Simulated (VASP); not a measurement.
# AsS5 (F-43m) in VASP: notebook

AsS5 is run at these levels: PBE; tasks: single point, relaxation of cell and atoms.

Everything below comes from runs of VASP 6.6.1. Logs are shortened: lines on timing, memory, paths and dates and some standing lists are left out, and cuts for length are marked.

## Step 1: The cell of the first run

Symmetry: F-43m, No. 216, cubic system. Conventional cell: a = 7.466 Å, b = 7.466 Å, c = 7.466 Å, α = 90.00°, β = 90.00°, γ = 90.00°. Within 4.1 Å of As (site symmetry -43m) lie 16 S at 3.12 to 3.23 Å. Within 3.2 Å of S (site symmetry 3m) lie 9 S at 2.42 to 3.07 Å and 3 As at 3.12 Å. Within 4.0 Å of S (site symmetry -43m) lie 12 S at 3.07 Å and 4 As at 3.23 Å.

## Step 2: Single point, PBE

INCAR

```
SYSTEM = AsS5
PREC     = Accurate       ! precision mode
ENCUT    = 500            ! plane-wave cutoff, eV
EDIFF    = 1E-6           ! SCF threshold, eV
ISMEAR   = 0              ! smearing method
SIGMA    = 0.1            ! smearing width, eV
LREAL    = .FALSE.        ! projectors in reciprocal space
LASPH    = .TRUE.         ! aspherical terms in the spheres
NELM     = 120            ! most SCF steps
ALGO     = Normal         ! electronic algorithm
ISIF     = 2              ! what is computed and relaxed
LWAVE    = .FALSE.        ! write WAVECAR
LCHARG   = .TRUE.         ! write CHGCAR
GGA      = PE             ! functional
LELF     = .TRUE.         ! ELF
LVHAR    = .TRUE.       
NBANDS   = 26             ! bands
GGA_COMPAT= .FALSE.
```

KPOINTS

```
Automatic mesh
0
G
  8 8 8
  0 0 0
```

POSCAR

```
AsS5
1.0
    0.0000000000      3.7328305870      3.7328305870
    3.7328305870      0.0000000000      3.7328305870
    3.7328305870      3.7328305870      0.0000000000
As S
1 5
Direct
    0.0000000000      0.0000000000      0.0000000000
    0.1557281153      0.6147572949      0.6147572949
    0.6147572949      0.1557281153      0.6147572949
    0.2500000000      0.2500000000      0.2500000000
    0.6147572949      0.6147572949      0.1557281153
    0.6147572949      0.6147572949      0.6147572949
```

Potentials or basis: VASP PAW PBE potentials, release 64 (As, S).

Launch:

```console
$ cat potpaw_PBE.64/As/POTCAR potpaw_PBE.64/S/POTCAR > POTCAR
$ mpirun -np 1 vasp_std > vasp.out
```

OUTCAR:

```text
SYSTEM = AsS5
   PREC = Accurate
   ENCUT = 500
   EDIFF = 1E-6
   ISMEAR = 0
   LREAL = .FALSE.
   LASPH = .TRUE.
   NELM = 120
   ISIF = 2
   GGA = PE

 ion  position               nearest neighbor table
   1  0.000  0.000  0.000-
   2  0.156  0.615  0.615-   3 2.42   5 2.42   6 2.42
   3  0.615  0.156  0.615-   2 2.42   5 2.42   6 2.42
   4  0.250  0.250  0.250-
   5  0.615  0.615  0.156-   2 2.42   3 2.42   6 2.42
   6  0.615  0.615  0.615-   2 2.42   3 2.42   5 2.42

  LATTYP: Found a face centered cubic cell.
 ALAT       =     7.4656611740

  Lattice vectors:

 A1 = (   0.0000000000,   3.7328305870,   3.7328305870)
 A2 = (   3.7328305870,   0.0000000000,   3.7328305870)
 A3 = (   3.7328305870,   3.7328305870,   0.0000000000)

Analysis of symmetry for initial positions (statically):
=====================================================================
 Subroutine PRICEL returns:
 Original cell was already a primitive cell.

 Routine SETGRP: Setting up the symmetry group for a
 face centered cubic supercell.

 Subroutine GETGRP returns: Found 24 space group operations
 (whereof 24 operations were pure point group operations)
 out of a pool of 48 trial point group operations.

The static configuration has the point symmetry T_d .

Analysis of symmetry for dynamics (positions and initial velocities):
=====================================================================
 Subroutine PRICEL returns:
 Original cell was already a primitive cell.

 Routine SETGRP: Setting up the symmetry group for a
 face centered cubic supercell.

 Subroutine GETGRP returns: Found 24 space group operations
 (whereof 24 operations were pure point group operations)
 out of a pool of 48 trial point group operations.

The dynamic configuration has the point symmetry T_d .

 Subroutine INISYM returns: Found 24 space group operations
 (whereof 24 operations are pure point group operations),
 and found     1 'primitive' translations

----------------------------------------------------------------------------------------

                                     Primitive cell

  volume of cell :     104.0267

  direct lattice vectors                    reciprocal lattice vectors
     0.000000000  3.732830587  3.732830587    -0.133946609  0.133946609  0.133946609
     3.732830587  0.000000000  3.732830587     0.133946609 -0.133946609  0.133946609
     3.732830587  3.732830587  0.000000000     0.133946609  0.133946609 -0.133946609

  length of vectors
     5.279019642  5.279019642  5.279019642     0.232002333  0.232002333  0.232002333

  position of ions in fractional coordinates (direct lattice)
     0.000000000  0.000000000  0.000000000
     0.155728115  0.614757295  0.614757295
     0.614757295  0.155728115  0.614757295
     0.250000000  0.250000000  0.250000000
     0.614757295  0.614757295  0.155728115
     0.614757295  0.614757295  0.614757295

  ion indices of the primitive-cell ions
   primitive index   ion index
                 1           1
                 2           2
                 3           3
                 4           4
                 5           5
                 6           6

----------------------------------------------------------------------------------------

 KPOINTS: Automatic mesh

Automatic generation of k-mesh.
 Grid dimensions read from file:
 generate k-points for:    8    8    8

 Generating k-lattice:

  Cartesian coordinates                     Fractional coordinates (reciprocal lattice)
    -0.016743326  0.016743326  0.016743326     0.125000000  0.000000000  0.000000000
     0.016743326 -0.016743326  0.016743326     0.000000000  0.125000000  0.000000000
     0.016743326  0.016743326 -0.016743326     0.000000000  0.000000000  0.125000000

  Length of vectors
     0.029000292  0.029000292  0.029000292

  Shift w.r.t. Gamma in fractional coordinates (k-lattice)
     0.000000000  0.000000000  0.000000000

 Subroutine IBZKPT returns following result:
 ===========================================

 Found     29 irreducible k-points:

 Following reciprocal coordinates:
            Coordinates               Weight
  0.000000  0.000000  0.000000      1.000000
  0.125000  0.000000  0.000000      8.000000
  0.250000  0.000000  0.000000      8.000000
  0.375000  0.000000  0.000000      8.000000
  0.500000  0.000000  0.000000      4.000000
  0.125000  0.125000  0.000000      6.000000
[... 16 lines left out ...]
  0.500000  0.250000  0.125000     48.000000
 -0.375000  0.250000  0.125000     24.000000
 [... further k-points ...]
   k-points           NKPTS =     29   k-points in BZ     NKDIM =     29   number of bands    NBANDS=     26
   number of dos      NEDOS =    301   number of ions     NIONS =      6
   total plane-waves  NPLWV =  64000
   dimension x,y,z NGX =    40 NGY =   40 NGZ =   40
   dimension x,y,z NGXF=    80 NGYF=   80 NGZF=   80
   ions per type =               1   5
   NGX,Y,Z   is equivalent  to a cutoff of  12.60, 12.60, 12.60 a.u.
   NGXF,Y,Z  is equivalent  to a cutoff of  25.19, 25.19, 25.19 a.u.
 SYSTEM =  AsS5
   PREC   = accura    normal or accurate (medium, high low for compatibility)
   ISTART =      0    job   : 0-new  1-cont  2-samecut
   ICHARG =      2    charge: 1-file 2-atom 10-const
   ISPIN  =      1    spin polarized calculation?
   LNONCOLLINEAR =      F non collinear calculations
   LSORBIT =      F    spin-orbit coupling
   LASPH  =      T    aspherical Exc in radial PAW
   ENCUT  =  500.0 eV  36.75 Ry    6.06 a.u.   9.62  9.62  9.62*2*pi/ulx,y,z
   NELM   =    120;   NELMIN=  2; NELMDL= -5     # of ELM steps
   EDIFF  = 0.1E-05   stopping-criterion for ELM
   LREAL  =      F    real-space projection
   EDIFFG = 0.1E-04   stopping-criterion for IOM
   NSW    =      0    number of steps for IOM
   IBRION =     -1    ionic relax: 0-MD 1-quasi-New 2-CG
   NFREE  =      0    steps in history (QN), initial steepest desc. (CG)
   ISIF   =      2    stress and relaxation
   ISYM   =      2    0-nonsym 1-usesym 2-fastsym
   POTIM  = 0.5000    time-step for ionic-motion
   TEBEG  =    0.0;   TEEND  =   0.0 temperature during run
   PSTRESS=    0.0 pullay stress
   NELECT =      35.0000    total number of electrons
   NUPDOWN=      -1.0000    fix difference up-down
   EMIN   =  10.00;   EMAX   =-10.00  energy-range for DOS
   EFERMI =   0.00;   METHOD = LEGACY
   ISMEAR =     0;   SIGMA  =   0.10  broadening in eV -4-tet -1-fermi 0-gaus
   EFERMI_NEDOS =   21; number of points for ismear=-14 and -15
   IALGO  =     38    algorithm
   IMIX   =      4    mixing-type and parameters
     AMIX     =   0.40;   BMIX     =  1.00
     AMIX_MAG =   1.60;   BMIX_MAG =  1.00
  volume/ion in A,a.u.               =      17.34       117.00
  Fermi-wavevector in a.u.,A,eV,Ry     =   1.138630  2.151698 17.639653  1.296478
  Thomas-Fermi vector in A             =   2.275334
   LORBIT       =      0    0 simple, 1 ext, 2 COOP (PROOUT), +10 PAW based schemes
   GGA     = PE    functional components
   LHFCALC =     F    Hartree Fock is set to
   AEXX    =    0.0000 exact exchange contribution
   IVDW    =     0    specifies the selected vdW correction
   LEPSILON=     F    determine dielectric tensor
   LRPA    =     F    only Hartree local field effects (RPA)
 non-spin polarized calculation
 Gauss-broadening in eV      SIGMA  =   0.10
  energy-cutoff  :      500.00
  volume of cell :      104.03
 maximum number of plane-waves:      2685
 NGX is ok and might be reduce to    40
   NGX = 19   NGY = 19   NGZ = 19

 number of electron      35.0000000 magnetization

 Free energy of the ion-electron system (eV)
  ---------------------------------------------------
  ext. energy  EPLUGINS =         0.00000000
  ---------------------------------------------------
  free energy    TOTEN  =       -18.22640604 eV

  energy without entropy =      -18.20531559  energy(sigma->0) =      -18.21586082

 E-fermi :   6.7493     XC(G=0): -10.7645

 val. band max:        6.7320857349   @ k =   0.5000   0.2500   0.0000
 cond. band min:       6.7675076650   @ k =   0.2500   0.2500   0.0000
 fundamental gap:      0.0354219301
 Fermi energy:         6.7492860130

 k-point     1 :       0.0000    0.0000    0.0000
  band No.  band energies     occupation
      1     -10.4998      2.00000
      2      -5.2134      2.00000
      3      -5.2134      2.00000
      4      -5.2134      2.00000
      5      -4.9106      2.00000
      6      -3.4370      2.00000
[... 18 lines left out ...]
     25      12.4822      0.00000
     26      14.6380      0.00000

 k-point     2 :       0.1250    0.0000    0.0000
  band No.  band energies     occupation
      1     -10.4266      2.00000
      2      -5.6664      2.00000
      3      -5.2354      2.00000
      4      -5.2354      2.00000
      5      -4.8354      2.00000
      6      -3.3417      2.00000
[... 18 lines left out ...]
     25      12.9016      0.00000
     26      14.8549      0.00000

 k-point     3 :       0.2500    0.0000    0.0000
  band No.  band energies     occupation
      1     -10.2256      2.00000
      2      -6.4135      2.00000
      3      -5.2866      2.00000
      4      -5.2866      2.00000
      5      -4.8562      2.00000
      6      -3.2972      2.00000
[... 18 lines left out ...]
     25      13.5227      0.00000
     26      15.0809      0.00000

 k-point     4 :       0.3750    0.0000    0.0000
  band No.  band energies     occupation
      1      -9.9713      2.00000
      2      -7.0639      2.00000
      3      -5.3352      2.00000
      4      -5.3352      2.00000
      5      -4.8932      2.00000
      6      -3.3921      2.00000
[... 18 lines left out ...]
     25      13.5480      0.00000
     26      14.3262      0.00000
[... 496 lines left out ...]
      1     -10.0595      2.00000
      2      -6.6285      2.00000
      3      -5.7318      2.00000
      4      -5.3757      2.00000
      5      -4.6947      2.00000
      6      -3.5150      2.00000
[... 18 lines left out ...]
     25      14.0469      0.00000
     26      14.3499      0.00000

 k-point    23 :       0.5000    0.2500    0.1250
  band No.  band energies     occupation
      1      -9.8335      2.00000
      2      -7.0439      2.00000
      3      -5.9840      2.00000
      4      -5.4582      2.00000
      5      -4.5788      2.00000
      6      -3.6019      2.00000
[... 18 lines left out ...]
     25      13.6296      0.00000
     26      14.3684      0.00000

 k-point    24 :      -0.3750    0.2500    0.1250
  band No.  band energies     occupation
      1      -9.7198      2.00000
      2      -7.2404      2.00000
      3      -6.0610      2.00000
      4      -5.4978      2.00000
      5      -4.5470      2.00000
      6      -3.6248      2.00000
[... 18 lines left out ...]
     25      13.4298      0.00000
     26      14.1288      0.00000

 [... further k-points ...]

------------------------ aborting loop because EDIFF is reached ----------------------------------------

  FORCE on cell =-STRESS in cart. coord.  units (eV):
  Direction    XX          YY          ZZ          XY          YZ          ZX
  --------------------------------------------------------------------------------------
  -------------------------------------------------------------------------------------
  Total       -0.1217567     -0.1217567     -0.1217567      0.0000000      0.0000000      0.0000000
  in kB       -1.8752470     -1.8752470     -1.8752470      0.0000000      0.0000000      0.0000000
  external PRESSURE =      -1.8752470 kB  Pullay stress =       0.0000000 kB

 VOLUME and BASIS-vectors are now :
 -----------------------------------------------------------------------------
  energy-cutoff  :      500.00
  volume of cell :      104.03
      direct lattice vectors                 reciprocal lattice vectors
     0.000000000  3.732830587  3.732830587    -0.133946609  0.133946609  0.133946609
     3.732830587  0.000000000  3.732830587     0.133946609 -0.133946609  0.133946609
     3.732830587  3.732830587  0.000000000     0.133946609  0.133946609 -0.133946609

 POSITION                                       TOTAL-FORCE (eV/Angst)
 -----------------------------------------------------------------------------------
      0.00000      0.00000      0.00000        -0.000000      0.000000      0.000000
      4.58957      2.87609      2.87609        -0.030230      0.030230      0.030230
      2.87609      4.58957      2.87609         0.030230     -0.030230      0.030230
      1.86642      1.86642      1.86642        -0.000000      0.000000     -0.000000
      2.87609      2.87609      4.58957         0.030230      0.030230     -0.030230
      4.58957      4.58957      4.58957        -0.030230     -0.030230     -0.030230
 -----------------------------------------------------------------------------------
    total drift:                                0.000000      0.000000      0.000000

  FREE ENERGIE OF THE ION-ELECTRON SYSTEM (eV)
  ---------------------------------------------------
  free  energy   TOTEN  =       -18.2264060435 eV

  energy  without entropy=      -18.2053155873  energy(sigma->0) =      -18.21586082
```

It took 78 s on 1 thread of Intel Xeon 6975P-C, shared host; peak memory 0.26 GiB.

Results:

* Free energy: -18.2264 eV
* Pressure: -0.2 GPa
* Largest force: 0.052 eV/Å

Forces in eV/Å, atoms in the order of the input:
```
As   0.000  0.000  0.000
S   -0.030  0.030  0.030
S    0.030 -0.030  0.030
S    0.000  0.000  0.000
S    0.030  0.030 -0.030
S   -0.030 -0.030 -0.030
```

Levels at points of the mesh, in eV from the Fermi level:
```tsv
k point	band 14	band 15	band 16	band 17	band 18	band 19	band 20	band 21	band 22	band 23
(0.00, 0.00, 0.00)	-2.77	-2.77	0.73	0.73	0.73	1.38	1.38	1.38	3.74	3.74
(0.50, 0.00, 0.00)	-2.51	-1.71	-1.12	-0.09	-0.09	0.80	1.44	1.56	1.56	2.53
(0.50, 0.50, 0.00)	-2.75	-1.83	-1.51	-0.93	-0.15	-0.15	0.51	0.85	0.85	2.28
```

## Step 3: Relaxation of cell and atoms, PBE

This run uses another cell than the first one, of 22.29 Å³/atom, 1.285 times its volume.

INCAR

```
PREC = Accurate ; ENCUT = 500
EDIFF = 1E-7 ; ISMEAR = 0
SIGMA = 0.1 ; LREAL = False
LASPH = True ; NELM = 120
ALGO = Normal ; ISIF = 3
LWAVE = False ; LCHARG = False
GGA = PE ; IBRION = 2
NSW = 90 ; EDIFFG = -0.04
GGA_COMPAT = False ; NELMIN = 4
```

KPOINTS

```
regular mesh
0
Gamma
  4 4 4
```

POSCAR

```
AsS5
1.0
    0.0000000000      4.0587123800      4.0587123800
    4.0587123800      0.0000000000      4.0587123800
    4.0587123800      4.0587123800      0.0000000000
As S
1 5
Direct
    0.0000000000      0.0000000000      0.0000000000
    0.3760471500      0.8718585400      0.3760471500
    0.3760471500      0.3760471500      0.3760471500
    0.7500000000      0.7500000000      0.7500000000
    0.8718585400      0.3760471500      0.3760471500
    0.3760471500      0.3760471500      0.8718585400
```

Potentials or basis: VASP PAW PBE potentials, release 64 (As, S).

Launch:

```console
$ cat potpaw_PBE.64/As/POTCAR potpaw_PBE.64/S/POTCAR > POTCAR
$ mpirun -np 1 vasp_std > vasp.out
```

Run time: 4.5 min. Hardware: 1 thread of Intel Xeon 6975P-C, shared host; peak memory 0.28 GiB.

It converged, with:

```yaml
Free_energy: -18.0563 eV
Relaxed_volume: 18.06 Å³/atom
Relaxed_cell: a = 5.351 Å, b = 5.351 Å, c = 5.351 Å, α = 60.00°, β = 60.00°, γ = 60.00°
Space_group_after_relaxing_to_0.05_Å: F-43m (No. 216)
Energy_gained_by_relaxing: 258.9 meV/atom
Ionic_steps: 13
Pressure_after_relaxing: -0.1 GPa
Largest_force_after_relaxing: 0.016 eV/Å
```

Forces on the atoms (eV/Å):
```
As   0.000  0.000  0.000
S   -0.009  0.009 -0.009
S    0.009  0.009  0.009
S    0.000  0.000  0.000
S    0.009 -0.009 -0.009
S   -0.009 -0.009  0.009
```

The path:
| step | energy change (eV) | largest force (eV/Å) | pressure (GPa) | volume (Å³) |
| --- | --- | --- | --- | --- |
| 1 | 0.0000 | 0.2284 | -10.35 | 133.72 |
| 2 | -1.1793 | 0.3153 | -2.29 | 107.74 |
| 3 | -1.2097 | 0.3368 | -0.15 | 104.13 |
| 4 | -1.2100 | 0.3404 | 0.20 | 103.58 |
| 5 | -1.2360 | 0.4196 | 0.24 | 103.49 |
| 6 | -1.3479 | 0.6621 | 0.59 | 103.21 |
| 7 | -1.4958 | 0.2476 | 3.68 | 102.65 |
| 8 | -1.4986 | 0.2239 | 2.40 | 102.81 |
| 9 | -1.5046 | 0.0463 | 2.89 | 102.74 |
| 10 | -1.5178 | 0.0645 | 2.68 | 103.53 |
| 11 | -1.5272 | 0.3032 | 2.38 | 105.03 |
| 12 | -1.5427 | 0.1895 | 1.49 | 106.15 |
| 13 | -1.5535 | 0.0158 | -0.11 | 108.36 |

Final structure:
```xyz
6
Lattice="0.0000 3.7839 3.7839 3.7839 0.0000 3.7839 3.7839 3.7839 0.0000" Properties=species:S:1:pos:R:3 pbc="T T T"
As    7.5679    3.7839    3.7839
S     4.6105    2.9574    4.6105
S     2.9574    2.9574    2.9574
S     5.6759    5.6759    5.6759
S     2.9574    4.6105    4.6105
S     4.6105    4.6105    2.9574
```

Levels at points of the mesh, in eV from the Fermi level:
```tsv
k point	band 13	band 14	band 15	band 16	band 17	band 18	band 19	band 20	band 21
(0.00, 0.00, 0.00)	-2.59	-2.59	-2.59	0.46	0.46	0.46	1.25	1.25	1.25
(0.50, 0.00, 0.00)	-2.30	-2.30	-1.62	-0.83	-0.20	-0.20	0.79	1.30	1.41
(0.50, 0.50, 0.00)	-2.84	-2.84	-1.65	-1.18	-0.98	-0.11	-0.11	0.76	0.86
```

Caveat: the volume moved by over 15 % at a fixed basis, so the end points are rough.
